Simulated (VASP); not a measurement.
Runs of VASP 6.6.1 on Te. The structure is that of space group Pm-3m (No. 221), or close to it. The cells are those of the table. This isn't the form of Te at room conditions, which is trigonal, of chains.

```csv
cell,gap on the mesh (eV),pressure (GPa)
"a = 4.113 Å, angles 60.0°, 2 atoms",none,(a)
"a = 3.469 Å, angles 60.0°, 2 atoms",none,220.7
"a = 4.450 Å, angles 60.0°, 2 atoms",none,2.9
"a = 4.288 Å, angles 60.0°, 2 atoms",none,12.0
"a = 3.335 Å, angles 60.0°, 2 atoms",none,326.5
"a = 3.921 Å, angles 60.0°, 2 atoms",none,(b)
"a = 3.709 Å, angles 60.0°, 2 atoms",none,108.6
```

Alike in all rows: task single point; level PBE; potentials or basis VASP PAW PBE potentials, release 64 (Te); no spin polarisation; k mesh 12 × 12 × 12; cutoff (eV) 520; smearing fermi-dirac 0.05 eV.

Task: Fill in the values left out.

Result: (a) 28.4; (b) 56.4.

Caveats: spin-orbit coupling is left out, which moves the levels of the heavy elements; the cell stands under pressure (at least some runs).

A k mesh can miss the band edges, and the runs leave out spin-orbit coupling on Te.

A gap of «none» marks levels without a gap at the run's occupations.

Time and hardware: 7 timed runs behind this (PBE single point; inputs of 2 atoms) took 25 to 56 s of wall time each (median 30 s), on one MPI rank of Intel Xeon 6975P-C (Granite Rapids). Launch command: `mpirun -np 1 vasp_std > vasp.out`. The hosts were shared, so the times are rough.
